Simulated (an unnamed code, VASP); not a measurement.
**Two plane-wave programs on Hf**

File INCAR:

```
PREC = Accurate
ENCUT = 600
EDIFF = 1E-7
ISMEAR = -1
SIGMA = 0.05
LREAL = False
LASPH = True
NELM = 80
ALGO = Normal
ISIF = 3
LWAVE = False
LCHARG = False
GGA = PE
IBRION = 2
NSW = 60
EDIFFG = -0.005
```

KPOINTS

```
regular mesh
0
Gamma
  14 14 8
```

POSCAR

```
Hf
1.0
    3.1801497063      0.0000000000      0.0000000000
   -1.5900748532      2.7540904335      0.0000000000
    0.0000000000      0.0000000000      5.1518425242
Hf
2
Direct
    0.3333333333      0.6666666667      0.2500000000
    0.6666666667      0.3333333333      0.7500000000
```

Input for the unnamed code:

```yaml
crystal:
  lattice:
    - [3.1801497063, 0.0, 0.0]
    - [-1.5900748532, 2.7540904335, 0.0]
    - [0.0, 0.0, 5.1518425242]
  atoms:
    - { symbol: Hf, position: [0.3333333333, 0.6666666667, 0.25] }
    - { symbol: Hf, position: [0.6666666667, 0.3333333333, 0.75] }
kpoints:
  mp_grid: { grid: [14, 14, 8] }
scf:
  occupations: { method: fermi_dirac, width: 0.05 }
hamiltonian:
  xc: pbe
  pseudopotentials: { kind: paw }
output:
  forces: true
  stress: true
relax:
  f_tol: 0.005
  max_steps: 40
  cell: {}
```

Alike in both runs: task relaxation of cell and atoms; functional PBE; k mesh 14 × 14 × 8; occupations fermi-dirac, width 0.05 eV; no spin polarisation.

```csv
,VASP,unnamed code
version,VASP 6.6.1,unnamed code
potentials or method,"VASP PAW PBE potentials, release 64 (Hf_pv)","PAW with the unnamed code's default frozen-core files, scalar-relativistic"
plane-wave cutoff (eV),600,420
valence electrons in the cell,20,52
```

```csv
,VASP,unnamed code,unnamed code less VASP
relaxed volume (Å³/atom),22.44,22.52,+0.084
relaxed length of the cell vector where the two differ most in proportion (Å),5.055,5.065,+0.0096
```

VASP's potentials hold 20 valence electrons a cell and the unnamed code's 52, so a difference there can come from the potentials and not from the codes.

Spin-orbit coupling is off throughout.

Run times:

|  | unnamed code | VASP |
| --- | --- | --- |
| wall time | 21 s | not given |
| run on | 1 thread | 1 core |
| processor | Intel Xeon Platinum 8488C (Sapphire Rapids) | Intel Xeon Platinum 8559C (Emerald Rapids) |
| launch command | `dft run input.yaml --threads 1 --pin off --max-ram 2048MiB --backend cpu --events-out ev --progress --plain --runs-dir out` | `mpirun -np 1 vasp_std > vasp.out` |

Each time is that of a single run on a host shared with other jobs, which can slow it. The unnamed code's time covers its whole relaxation, of 5 steps. The unnamed code was a development build.
